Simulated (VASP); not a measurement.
# Mo in VASP: a series of runs, part 2 of 2

VASP 6.6.1.

### 5 Single point, B3LYP

This run uses another cell than the first one, of 15.90 Å³/atom.

POSCAR

```
Mo
1.0
   -1.5839652966      1.5839652966      1.5839652966
    1.5839652966     -1.5839652966      1.5839652966
    1.5839652966      1.5839652966     -1.5839652966
Mo
1
Direct
    0.0000000000      0.0000000000      0.0000000000
```

INCAR.step1

```
PREC = Accurate
ENCUT = 520
EDIFF = 1E-5
ISMEAR = -1
SIGMA = 0.05
LREAL = False
LASPH = True
NELM = 60
ALGO = Normal
ISIF = 2
LWAVE = True
NBANDS = 13
GGA = PE
```

INCAR.step2

```
PREC = Accurate
ENCUT = 520
EDIFF = 1E-7
ISMEAR = -1
SIGMA = 0.05
LREAL = False
LASPH = True
NELM = 60
ALGO = Normal
ISIF = 2
LWAVE = False
LCHARG = True
GGA = B3
LHFCALC = True
AEXX = 0.2
AGGAX = 0.72
AGGAC = 0.81
ALDAC = 0.19
PRECFOCK = Normal
LELF = True
LVHAR = True
NBANDS = 13
ISTART = 1
```

KPOINTS

```
Automatic mesh
0
Gamma
  6 6 6
```

Potentials or basis: VASP PAW PBE potentials, release 64 (Mo_sv).

The run is started by

```console
cat potpaw_PBE.64/Mo_sv/POTCAR > POTCAR
cp INCAR.step1 INCAR
mpirun -np 1 vasp_std > vasp.out
cp INCAR.step2 INCAR
mpirun -np 1 vasp_std > vasp.out
```

OUTCAR:

```text
PREC = Accurate
   ENCUT = 520
   EDIFF = 1E-7
   ISMEAR = -1
   LREAL = False
   LASPH = True
   NELM = 60
   ISIF = 2
   GGA = B3
   LHFCALC = True
   AEXX = 0.2
   PRECFOCK = Normal
   ISTART = 1

 ion  position               nearest neighbor table
   1  0.000  0.000  0.000-

  LATTYP: Found a body centered cubic cell.
 ALAT       =     3.1679305932

  Lattice vectors:

 A1 = (  -1.5839652966,   1.5839652966,   1.5839652966)
 A2 = (   1.5839652966,  -1.5839652966,   1.5839652966)
 A3 = (   1.5839652966,   1.5839652966,  -1.5839652966)

Analysis of symmetry for initial positions (statically):
=====================================================================
 Subroutine PRICEL returns:
 Original cell was already a primitive cell.

 Routine SETGRP: Setting up the symmetry group for a
 body centered cubic supercell.

 Subroutine GETGRP returns: Found 48 space group operations
 (whereof 48 operations were pure point group operations)
 out of a pool of 48 trial point group operations.

The static configuration has the point symmetry O_h .

Analysis of symmetry for dynamics (positions and initial velocities):
=====================================================================
 Subroutine PRICEL returns:
 Original cell was already a primitive cell.

 Routine SETGRP: Setting up the symmetry group for a
 body centered cubic supercell.

 Subroutine GETGRP returns: Found 48 space group operations
 (whereof 48 operations were pure point group operations)
 out of a pool of 48 trial point group operations.

The dynamic configuration has the point symmetry O_h .

 Subroutine INISYM returns: Found 48 space group operations
 (whereof 48 operations are pure point group operations),
 and found     1 'primitive' translations

----------------------------------------------------------------------------------------

                                     Primitive cell

  volume of cell :      15.8963

  direct lattice vectors                    reciprocal lattice vectors
    -1.583965297  1.583965297  1.583965297     0.000000000  0.315663481  0.315663481
     1.583965297 -1.583965297  1.583965297     0.315663481  0.000000000  0.315663481
     1.583965297  1.583965297 -1.583965297     0.315663481  0.315663481  0.000000000

  length of vectors
     2.743508371  2.743508371  2.743508371     0.446415577  0.446415577  0.446415577

  position of ions in fractional coordinates (direct lattice)
     0.000000000  0.000000000  0.000000000

  ion indices of the primitive-cell ions
   primitive index   ion index
                 1           1

----------------------------------------------------------------------------------------

 KPOINTS: Automatic mesh

Automatic generation of k-mesh.
 Grid dimensions read from file:
 generate k-points for:    6    6    6

 Generating k-lattice:

[... 34 lines left out ...]
   k-points           NKPTS =     16   k-points in BZ     NKDIM =    216   number of bands    NBANDS=     13
   number of dos      NEDOS =    301   number of ions     NIONS =      1
   total plane-waves  NPLWV =   8000
   dimension x,y,z NGX =    20 NGY =   20 NGZ =   20
   dimension x,y,z NGXF=    40 NGYF=   40 NGZF=   40
   ions per type =               1
   NGX,Y,Z   is equivalent  to a cutoff of  12.12, 12.12, 12.12 a.u.
   NGXF,Y,Z  is equivalent  to a cutoff of  24.24, 24.24, 24.24 a.u.
 SYSTEM =  unknown system
   PREC   = accura    normal or accurate (medium, high low for compatibility)
   ISTART =      1    job   : 0-new  1-cont  2-samecut
   ICHARG =      0    charge: 1-file 2-atom 10-const
   ISPIN  =      1    spin polarized calculation?
   LNONCOLLINEAR =      F non collinear calculations
   LSORBIT =      F    spin-orbit coupling
   LASPH  =      T    aspherical Exc in radial PAW
   ENCUT  =  520.0 eV  38.22 Ry    6.18 a.u.   5.10  5.10  5.10*2*pi/ulx,y,z
   NELM   =     60;   NELMIN=  2; NELMDL=  0     # of ELM steps
   EDIFF  = 0.1E-06   stopping-criterion for ELM
   LREAL  =      F    real-space projection
   EDIFFG = 0.1E-05   stopping-criterion for IOM
   NSW    =      0    number of steps for IOM
   IBRION =     -1    ionic relax: 0-MD 1-quasi-New 2-CG
   NFREE  =      0    steps in history (QN), initial steepest desc. (CG)
   ISIF   =      2    stress and relaxation
   ISYM   =      3    0-nonsym 1-usesym 2-fastsym
   POTIM  = 0.5000    time-step for ionic-motion
   TEBEG  =    0.0;   TEEND  =   0.0 temperature during run
   PSTRESS=    0.0 pullay stress
   NELECT =      14.0000    total number of electrons
   NUPDOWN=      -1.0000    fix difference up-down
   EMIN   =  10.00;   EMAX   =-10.00  energy-range for DOS
   EFERMI =   0.00;   METHOD = LEGACY
   ISMEAR =    -1;   SIGMA  =   0.05  broadening in eV -4-tet -1-fermi 0-gaus
   EFERMI_NEDOS =   21; number of points for ismear=-14 and -15
   IALGO  =     38    algorithm
   IMIX   =      1    mixing-type and parameters
     AMIX     =   0.40;   BMIX     =  1.00
     AMIX_MAG =   1.60;   BMIX_MAG =  1.00
  volume/ion in A,a.u.               =      15.90       107.27
  Fermi-wavevector in a.u.,A,eV,Ry     =   1.569225  2.965405 33.503893  2.462467
  Thomas-Fermi vector in A             =   2.671139
   LORBIT       =      0    0 simple, 1 ext, 2 COOP (PROOUT), +10 PAW based schemes
   GGA     = B3    functional components
   LHFCALC =     T    Hartree Fock is set to
   PRECFOCK=normal    Normal, Fast or Accurate (Low or Medium for compatibility)
   ENCUT4O =  -1.0   cutoff for four orbital integrals eV
   NKREDX  =     1    reduce k-point grid by
   NKREDY  =     1    reduce k-point grid by
   NKREDZ  =     1    reduce k-point grid by
   AEXX    =    0.2000 exact exchange contribution
   HFSCREEN=    0.0000 screening length (either q_TF or 0.3 A-1)
   HFSCREENC=   0.0000 screening length for correlation (either q_TF or 0.3 A-1)
   ENCUTFOCK=  -1.0 apply spherical cutoff to Coloumb kernel
   IVDW    =     0    specifies the selected vdW correction
   LEPSILON=     F    determine dielectric tensor
   LRPA    =     F    only Hartree local field effects (RPA)
 non-spin polarized calculation
  energy-cutoff  :      520.00
  volume of cell :       15.90
 maximum number of plane-waves:       438
  NGX = 16; NGY = 16; NGZ = 16

 number of electron      14.0000005 magnetization

 Free energy of the ion-electron system (eV)
  ---------------------------------------------------
  ext. energy  EPLUGINS =         0.00000000
  ---------------------------------------------------
  free energy    TOTEN  =       -12.23283765 eV

  energy without entropy =      -12.23283688  energy(sigma->0) =      -12.23283727

 E-fermi :  12.4834     XC(G=0): -10.6002

 val. band max:       11.8676984426   @ k =   0.1667   0.0000   0.0000
 cond. band min:      13.1281137570   @ k =  -0.3333   0.3333   0.1667
 fundamental gap:      1.2604153144
 Fermi energy:        12.4834249869

 k-point     1 :       0.0000    0.0000    0.0000
  band No.  band energies     occupation
      1     -52.3110      2.00000
      2     -24.4845      2.00000
      3     -24.4845      2.00000
      4     -24.4845      2.00000
      5       4.3172      2.00000
      6      10.5298      2.00000
      7      10.5298      2.00000
      8      10.5298      2.00000
      9      15.0636      0.00000
     10      15.0636      0.00000
     11      28.5633      0.00000
     12      28.5633      0.00000
     13      28.5633      0.00000
[... 226 lines left out ...]
  band No.  band energies     occupation
      1     -51.8386      2.00000
      2     -25.4861      2.00000
      3     -25.4861      2.00000
      4     -25.4861      2.00000
      5       6.3993      2.00000
      6       6.3993      2.00000
      7      17.1809      0.00000
      8      17.1809      0.00000
      9      17.1809      0.00000
     10      22.5516      0.00000
     11      22.5516      0.00000
     12      22.5516      0.00000
     13      33.2795      0.00000

------------------------ aborting loop because EDIFF is reached ----------------------------------------

  FORCE on cell =-STRESS in cart. coord.  units (eV):
  Direction    XX          YY          ZZ          XY          YZ          ZX
  --------------------------------------------------------------------------------------
  -------------------------------------------------------------------------------------
  Total        0.0987267      0.0987267      0.0987267     -0.0000000     -0.0000000     -0.0000000
  in kB        9.9505800      9.9505800      9.9505800     -0.0000000     -0.0000000     -0.0000000
  external PRESSURE =       9.9505800 kB  Pullay stress =       0.0000000 kB

 VOLUME and BASIS-vectors are now :
 -----------------------------------------------------------------------------
  energy-cutoff  :      520.00
  volume of cell :       15.90
      direct lattice vectors                 reciprocal lattice vectors
    -1.583965297  1.583965297  1.583965297     0.000000000  0.315663481  0.315663481
     1.583965297 -1.583965297  1.583965297     0.315663481  0.000000000  0.315663481
     1.583965297  1.583965297 -1.583965297     0.315663481  0.315663481  0.000000000

 POSITION                                       TOTAL-FORCE (eV/Angst)
 -----------------------------------------------------------------------------------
      0.00000      0.00000      0.00000         0.000000      0.000000      0.000000
 -----------------------------------------------------------------------------------
    total drift:                               -0.000000      0.000000      0.000000

  FREE ENERGIE OF THE ION-ELECTRON SYSTEM (eV)
  ---------------------------------------------------
  free  energy   TOTEN  =       -12.2328376516 eV

  energy  without entropy=      -12.2328368850  energy(sigma->0) =      -12.23283727
```

OUTCAR.step1:

```text
PREC = Accurate
   ENCUT = 520
   EDIFF = 1E-5
   ISMEAR = -1
   LREAL = False
[... 460 lines left out ...]

 POSITION                                       TOTAL-FORCE (eV/Angst)
 -----------------------------------------------------------------------------------
      0.00000      0.00000      0.00000        -0.000000      0.000000     -0.000000
 -----------------------------------------------------------------------------------
    total drift:                                0.000000     -0.000000     -0.000000

  FREE ENERGIE OF THE ION-ELECTRON SYSTEM (eV)
  ---------------------------------------------------
  free  energy   TOTEN  =       -10.9997393410 eV

  energy  without entropy=      -10.9985139373  energy(sigma->0) =      -10.99912664
```

Wall time 7.5 min (1 thread of AMD EPYC 9R45 (Zen 5), shared host); peak memory 0.1 GiB.

What came out:

- Free energy: -12.2328 eV
- Pressure: 1.0 GPa
- Band gap on the k mesh: zero (bands 7 and 8 overlap by 6.65 eV)

Levels at points of the mesh, in eV from the Fermi level:
```tsv
k point	band 5	band 6	band 7	band 8	band 9	band 10
(0.00, 0.00, 0.00)	-8.17	-1.95	-1.95	-1.95	2.58	2.58
(0.50, 0.00, 0.00)	-6.10	-4.13	1.94	2.53	3.14	5.43
(0.50, 0.50, 0.50)	-6.08	-6.08	4.70	4.70	4.70	10.07
```

Caveat: the k points lie up to 0.47 Å⁻¹ apart, too coarse for converged energies and pressures of a metal; the PAW data sets were made with another functional, which shifts forces and pressure a little.

### 6 Overview

| level | cell | k mesh | cutoff (eV) | grid for exact exchange (PRECFOCK) | share of exact exchange | gap on the mesh (eV) | pressure (GPa) |
| --- | --- | --- | --- | --- | --- | --- | --- |
| r2SCAN | a = 2.761 Å, angles 109.5°, 1 atom | 12 × 12 × 12 | 550 | - | - | none | -8.4 |
| PBEsol | a = 2.780 Å, angles 108.9, 108.9, 110.5°, 1 atom | 12 × 12 × 12 | 500 | - | - | none | -17.9 |
| PBEsol | a = 2.817 Å, angles 108.4, 108.4, 111.6°, 1 atom | 12 × 12 × 12 | 500 | - | - | none | -24.8 |
| B3LYP | a = 2.744 Å, angles 109.5°, 1 atom | 6 × 6 × 6 | 520 | Normal | 0.2 | none | 1.0 |

Alike in all rows: task single point; potentials or basis VASP PAW PBE potentials, release 64 (Mo_sv); no spin polarisation; smearing fermi-dirac 0.05 eV.

Caveats: some runs use coarse meshes; the PAW data sets were made with another functional, which shifts forces and pressure a little; the cell stands under tension (at least some runs); the stress differs along the axes, from -20 to -14 GPa (at least some runs); the stress differs along the axes, from -29 to -17 GPa (at least some runs).

Total energies depend on the potentials used, so only differences within one code and one set of settings carry meaning.

The gap in the log of VASP goes by the Fermi energy; the results here count the filled bands.